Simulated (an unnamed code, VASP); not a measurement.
One calculation of SrHf2O5, two programs

```
CELL_PARAMETERS angstrom
4.08548 0.00000 0.00000
0.00000 6.66584 2.06267
0.00000 -6.66584 2.06267
ATOMIC_POSITIONS crystal
Sr 0.50000 0.96189 0.96189
Hf 0.00000 0.34671 0.65620
Hf 0.00000 0.65620 0.34671
O 0.50000 0.34290 0.60309
O 0.00000 0.81804 0.18120
O 0.00000 0.18120 0.81804
O 0.50000 0.60309 0.34290
O 0.00000 0.59045 0.59045
```

Change from the starting cell: the structure that the rattled cell fell into.

Alike in both runs: functional PBE; k mesh 6 × 6 × 6; occupations gaussian, width 0.02 eV; no spin polarisation.

The unnamed code relaxed the structure, and its values are those at the end. VASP's run is a single point on that final structure, the one shown.

|  | VASP | unnamed code |
| --- | --- | --- |
| version | VASP 6.6.1 | unnamed code |
| potentials or method | VASP PAW PBE potentials, release 64 (Sr_sv, Hf_pv, O), cutoff 520 eV | scalar-relativistic, plane waves, PAW |
| valence electrons in the cell | 60 | 92 |

|  | VASP | unnamed code | unnamed code less VASP |
| --- | --- | --- | --- |
| gap on the k mesh at the Fermi level (eV) | 3.65 | 3.70 | +0.051 |
| least direct gap on the mesh (eV) | 4.09 | 4.09 | -0.007 |
| pressure (GPa) | -1.7 | 0.0 | +1.66 |
| rms of the force components (eV/Å) | 0.035 | 0.001 | -0.0339 |

VASP's potentials hold 60 valence electrons a cell and the unnamed code's 92, so a difference there can come from the potentials and not from the codes.

Neither program's run includes spin-orbit coupling.

Time and hardware:

|  | unnamed code | VASP |
| --- | --- | --- |
| wall time | 33 s | not given |
| run on | 1 thread | 1 core |
| processor | AMD EPYC 9R45 (Zen 5) | Intel Xeon 6975P-C (Granite Rapids) |
| launch command | `dft run input.yaml --threads 1 --pin off --max-ram 2560MiB --backend cpu --events-out ev --progress --plain --runs-dir out` | `mpirun -np 1 vasp_std > vasp.out` |

Each time is that of a single run on a shared host, so it is rough. The unnamed code's time covers its whole relaxation, of 3 steps. The unnamed code was a development build.
